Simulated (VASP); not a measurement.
# Fe (Fmmm) in VASP: further runs

The runs below take Fe through single point, with PBEsol.

Program: VASP 6.6.1. These are calculated values, not measurements. Logs are shortened: lines on timing, memory, paths and dates and some standing lists are left out, and cuts for length are marked.

### Step 1. The cell of the first run

It takes space group Fmmm (No. 69, orthorhombic). Conventional cell: a = 2.997 Å, b = 3.883 Å, c = 3.930 Å, α = 90.00°, β = 90.00°, γ = 90.00°. Within 3.2 Å of Fe (site symmetry mmm) lie 14 Fe at 2.45 to 3.00 Å.

### Step 2. Single point, PBEsol, collinear spin, ferromagnetic start

File INCAR:

```
SYSTEM = Fe
  PREC = Accurate
  ENCUT = 520
  EDIFF = 1E-7
  ISMEAR = -1
  SIGMA = 0.05
  LREAL = .FALSE.
  LASPH = .TRUE.
  NELM = 150
  ALGO = Normal
  ISIF = 2
  LWAVE = .FALSE.
  LCHARG = .FALSE.
  ISPIN = 2
  MAGMOM = 3
  LORBIT = 11
  NUPDOWN = 3.0
  LMAXMIX = 4
  GGA = PS
  NBANDS = 14
```

File KPOINTS:

```
Automatic mesh
0
G
  11 11 11
  0 0 0
```

File POSCAR:

```
Fe
1.0
    0.0000000000      1.9417396906      1.9651051623
    1.4984397099      0.0000000000      1.9651051623
    1.4984397099      1.9417396906      0.0000000000
Fe
1
Direct
    0.0000000000      0.0000000000      0.0000000000
```

Potentials or basis: VASP PAW PBE potentials, release 64 (Fe).

Launch:

```console
> cat potpaw_PBE.64/Fe/POTCAR > POTCAR
> mpirun -np 1 vasp_std > vasp.out
```

OUTCAR:

```text
SYSTEM = Fe
   PREC = Accurate
   ENCUT = 520
   EDIFF = 1E-7
   ISMEAR = -1
   LREAL = .FALSE.
   LASPH = .TRUE.
   NELM = 150
   ISIF = 2
   ISPIN = 2
   LORBIT = 11
   NUPDOWN = 3.0
   GGA = PS

 ion  position               nearest neighbor table
   1  0.000  0.000  0.000-

  LATTYP: Found a face centered orthorhombic cell.
 ALAT       =     2.9968794198
 B/A-ratio  =     1.2958410524
 C/A-ratio  =     1.3114342535

  Lattice vectors:

 A1 = (   0.0000000000,   1.9417396906,   1.9651051623)
 A2 = (   1.4984397099,   0.0000000000,   1.9651051623)
 A3 = (   1.4984397099,   1.9417396906,   0.0000000000)

Analysis of symmetry for initial positions (statically):
=====================================================================
 Subroutine PRICEL returns:
 Original cell was already a primitive cell.

 Routine SETGRP: Setting up the symmetry group for a
 face centered orthorhombic supercell.

 Subroutine GETGRP returns: Found  8 space group operations
 (whereof  8 operations were pure point group operations)
 out of a pool of  8 trial point group operations.

The static configuration has the point symmetry D_2h.

Analysis of symmetry for dynamics (positions and initial velocities):
=====================================================================
 Subroutine PRICEL returns:
 Original cell was already a primitive cell.

 Routine SETGRP: Setting up the symmetry group for a
 face centered orthorhombic supercell.

 Subroutine GETGRP returns: Found  8 space group operations
 (whereof  8 operations were pure point group operations)
 out of a pool of  8 trial point group operations.

The dynamic configuration has the point symmetry D_2h.

Analysis of structural, dynamic, and magnetic symmetry:
=====================================================================
 Subroutine PRICEL returns:
 Original cell was already a primitive cell.

 Routine SETGRP: Setting up the symmetry group for a
 face centered orthorhombic supercell.

 Subroutine GETGRP returns: Found  8 space group operations
 (whereof  8 operations were pure point group operations)
 out of a pool of  8 trial point group operations.

The overall configuration has the point symmetry D_2h.

 Subroutine INISYM returns: Found  8 space group operations
 (whereof  8 operations are pure point group operations),
 and found     1 'primitive' translations

----------------------------------------------------------------------------------------

                                     Primitive cell

  volume of cell :      11.4353

  direct lattice vectors                    reciprocal lattice vectors
     0.000000000  1.941739691  1.965105162    -0.333680426  0.257501045  0.254439309
     1.498439710  0.000000000  1.965105162     0.333680426 -0.257501045  0.254439309
     1.498439710  1.941739691  0.000000000     0.333680426  0.257501045 -0.254439309

  length of vectors
     2.762605894  2.471226388  2.452687218     0.492329947  0.492329947  0.492329947

  position of ions in fractional coordinates (direct lattice)
     0.000000000  0.000000000  0.000000000

  ion indices of the primitive-cell ions
   primitive index   ion index
                 1           1

----------------------------------------------------------------------------------------

 KPOINTS: Automatic mesh

Automatic generation of k-mesh.
 Grid dimensions read from file:
 generate k-points for:   11   11   11

 Generating k-lattice:

  Cartesian coordinates                     Fractional coordinates (reciprocal lattice)
    -0.030334584  0.023409186  0.023130846     0.090909091  0.000000000  0.000000000
     0.030334584 -0.023409186  0.023130846     0.000000000  0.090909091  0.000000000
     0.030334584  0.023409186 -0.023130846     0.000000000  0.000000000  0.090909091

  Length of vectors
     0.044757268  0.044757268  0.044757268

  Shift w.r.t. Gamma in fractional coordinates (k-lattice)
     0.000000000  0.000000000  0.000000000

 Subroutine IBZKPT returns following result:
 ===========================================

 Found    216 irreducible k-points:

 Following reciprocal coordinates:
            Coordinates               Weight
  0.000000  0.000000  0.000000      1.000000
  0.090909  0.000000 -0.000000      8.000000
  0.181818 -0.000000 -0.000000      8.000000
  0.272727 -0.000000 -0.000000      8.000000
  0.363636 -0.000000 -0.000000      8.000000
  0.454545 -0.000000  0.000000      8.000000
[... 16 lines left out ...]
 -0.272727  0.181818 -0.000000      8.000000
 -0.181818  0.181818  0.000000      4.000000
 [... further k-points ...]
   k-points           NKPTS =    216   k-points in BZ     NKDIM =    216   number of bands    NBANDS=     14
   number of dos      NEDOS =    301   number of ions     NIONS =      1
   total plane-waves  NPLWV =   7776
   dimension x,y,z NGX =    24 NGY =   18 NGZ =   18
   dimension x,y,z NGXF=    48 NGYF=   36 NGZF=   36
   ions per type =               1
   NGX,Y,Z   is equivalent  to a cutoff of  14.44, 12.11, 12.20 a.u.
   NGXF,Y,Z  is equivalent  to a cutoff of  28.89, 24.22, 24.40 a.u.
 SYSTEM =  Fe
   PREC   = accura    normal or accurate (medium, high low for compatibility)
   ISTART =      0    job   : 0-new  1-cont  2-samecut
   ICHARG =      2    charge: 1-file 2-atom 10-const
   ISPIN  =      2    spin polarized calculation?
   LNONCOLLINEAR =      F non collinear calculations
   LSORBIT =      F    spin-orbit coupling
   LASPH  =      T    aspherical Exc in radial PAW
   ENCUT  =  520.0 eV  38.22 Ry    6.18 a.u.   5.14  4.59  4.56*2*pi/ulx,y,z
   NELM   =    150;   NELMIN=  2; NELMDL= -5     # of ELM steps
   EDIFF  = 0.1E-06   stopping-criterion for ELM
   LREAL  =      F    real-space projection
   EDIFFG = 0.1E-05   stopping-criterion for IOM
   NSW    =      0    number of steps for IOM
   IBRION =     -1    ionic relax: 0-MD 1-quasi-New 2-CG
   NFREE  =      0    steps in history (QN), initial steepest desc. (CG)
   ISIF   =      2    stress and relaxation
   ISYM   =      2    0-nonsym 1-usesym 2-fastsym
   POTIM  = 0.5000    time-step for ionic-motion
   TEBEG  =    0.0;   TEEND  =   0.0 temperature during run
   PSTRESS=    0.0 pullay stress
   NELECT =       8.0000    total number of electrons
   NUPDOWN=       3.0000    fix difference up-down
   EMIN   =  10.00;   EMAX   =-10.00  energy-range for DOS
   EFERMI =   0.00;   METHOD = LEGACY
   ISMEAR =    -1;   SIGMA  =   0.05  broadening in eV -4-tet -1-fermi 0-gaus
   EFERMI_NEDOS =   21; number of points for ismear=-14 and -15
   IALGO  =     38    algorithm
   IMIX   =      4    mixing-type and parameters
     AMIX     =   0.40;   BMIX     =  1.00
     AMIX_MAG =   1.60;   BMIX_MAG =  1.00
  volume/ion in A,a.u.               =      11.44        77.17
  Fermi-wavevector in a.u.,A,eV,Ry     =   1.453303  2.746344 28.736719  2.112089
  Thomas-Fermi vector in A             =   2.570585
   LORBIT       =     11    0 simple, 1 ext, 2 COOP (PROOUT), +10 PAW based schemes
   GGA     = PS    functional components
   LHFCALC =     F    Hartree Fock is set to
   AEXX    =    0.0000 exact exchange contribution
   IVDW    =     0    specifies the selected vdW correction
   LEPSILON=     F    determine dielectric tensor
   LRPA    =     F    only Hartree local field effects (RPA)
 spin polarized calculation
  energy-cutoff  :      520.00
  volume of cell :       11.44
 maximum number of plane-waves:       337
 NGX is ok and might be reduce to    24

 number of electron       8.0000000 magnetization       3.0000000

 Free energy of the ion-electron system (eV)
  ---------------------------------------------------
  ext. energy  EPLUGINS =         0.00000000
  ---------------------------------------------------
  free energy    TOTEN  =        -8.60093428 eV

  energy without entropy =       -8.59102003  energy(sigma->0) =       -8.59597715

 E-fermi :   5.3664     XC(G=0): -13.2182

 val. band max:        6.9949155329   @ k =  -0.1818   0.2727   0.0909
 cond. band min:       5.3694449333   @ k =   0.4545   0.0909   0.1818
 fundamental gap:     -1.6254705996
 Fermi energy:         7.0257493820

 spin component 1

 k-point     1 :       0.0000    0.0000    0.0000
  band No.  band energies     occupation
      1      -3.0434      1.00000
      2       2.8988      1.00000
      3       2.9907      1.00000
      4       3.3200      1.00000
      5       4.1972      1.00000
      6       4.6083      1.00000
      7      29.2236      0.00000
      8      30.7013      0.00000
      9      30.9611      0.00000
     10      34.9518      0.00000
     11      36.0152      0.00000
     12      36.2322      0.00000
     13      36.6640      0.00000
     14      36.7514      0.00000
[... 375 lines left out ...]
 k-point    24 :      -0.1818    0.1818    0.0000
  band No.  band energies     occupation
      1       0.1730      1.00000
      2       2.3731      1.00000
      3       2.6589      1.00000
      4       4.1215      1.00000
      5       4.4091      1.00000
      6       5.3194      1.00000
      7      20.2123      0.00000
      8      21.0632      0.00000
      9      27.9832      0.00000
     10      31.5856      0.00000
     11      35.0864      0.00000
     12      38.5167      0.00000
     13      41.5808      0.00000
     14      42.3032      0.00000

 [... further k-points ...]

 spin component 2

 k-point     1 :       0.0000    0.0000    0.0000
  band No.  band energies     occupation
      1      -2.4184      1.00000
      2       5.5552      0.02238
      3       5.6817      0.00182
      4       6.1718      0.00000
      5       7.2276      0.00000
      6       7.8471      0.00000
      7      29.4224      0.00000
      8      30.9627      0.00000
      9      31.2628      0.00000
     10      35.6682      0.00000
     11      36.4255      0.00000
     12      37.6097      0.00000
     13      37.9533      0.00000
     14      38.0546      0.00000
[... 375 lines left out ...]
 k-point    24 :      -0.1818    0.1818    0.0000
  band No.  band energies     occupation
      1       0.9951      1.00000
      2       4.7982      0.99999
      3       5.1849      0.97416
      4       7.0817      0.00000
      5       7.5753      0.00000
      6       8.1876      0.00000
      7      21.4406      0.00000
      8      22.1483      0.00000
      9      28.9701      0.00000
     10      32.1437      0.00000
     11      35.8844      0.00000
     12      39.2434      0.00000
     13      42.6596      0.00000
     14      43.1946      0.00000

 [... further k-points ...]

------------------------ aborting loop because EDIFF is reached ----------------------------------------

  FORCE on cell =-STRESS in cart. coord.  units (eV):
  Direction    XX          YY          ZZ          XY          YZ          ZX
  --------------------------------------------------------------------------------------
  -------------------------------------------------------------------------------------
  Total        0.7872521      1.0060144      0.8507809      0.0000000      0.0000000      0.0000000
  in kB      110.3007139    140.9511817    119.2016370      0.0000000      0.0000000      0.0000000
  external PRESSURE =     123.4845109 kB  Pullay stress =       0.0000000 kB

 VOLUME and BASIS-vectors are now :
 -----------------------------------------------------------------------------
  energy-cutoff  :      520.00
  volume of cell :       11.44
      direct lattice vectors                 reciprocal lattice vectors
     0.000000000  1.941739691  1.965105162    -0.333680426  0.257501045  0.254439309
     1.498439710  0.000000000  1.965105162     0.333680426 -0.257501045  0.254439309
     1.498439710  1.941739691  0.000000000     0.333680426  0.257501045 -0.254439309

 POSITION                                       TOTAL-FORCE (eV/Angst)
 -----------------------------------------------------------------------------------
      0.00000      0.00000      0.00000         0.000000      0.000000      0.000000
 -----------------------------------------------------------------------------------
    total drift:                                0.000000     -0.000000      0.000000

  FREE ENERGIE OF THE ION-ELECTRON SYSTEM (eV)
  ---------------------------------------------------
  free  energy   TOTEN  =        -8.6009342811 eV

  energy  without entropy=       -8.5910200278  energy(sigma->0) =       -8.59597715

 total charge

# of ion       s       p       d       tot
------------------------------------------
    1        0.509   0.561   6.187   7.257

 magnetization (x)

# of ion       s       p       d       tot
------------------------------------------
    1        0.007   0.021   2.915   2.943
```

Wall time 35 s (1 thread of Intel Xeon Platinum 8559C (Emerald Rapids), shared host); peak memory 0.17 GiB.

What came out:

```
Free energy                                           : -8.6009 eV
Pressure                                              : 12.3 GPa
Net moment                                            : 3.00 μB per cell
Site moments                                          : Fe +2.94 μB
Valence electrons inside the program's atomic spheres : Fe 7.26
```

Caveat: the cell stands under pressure; the PAW data sets were made with another functional, which shifts forces and pressure a little; the total moment is fixed, so each spin has its own Fermi level and the state may be an excited one.

(Continued in part 2 of 3.)
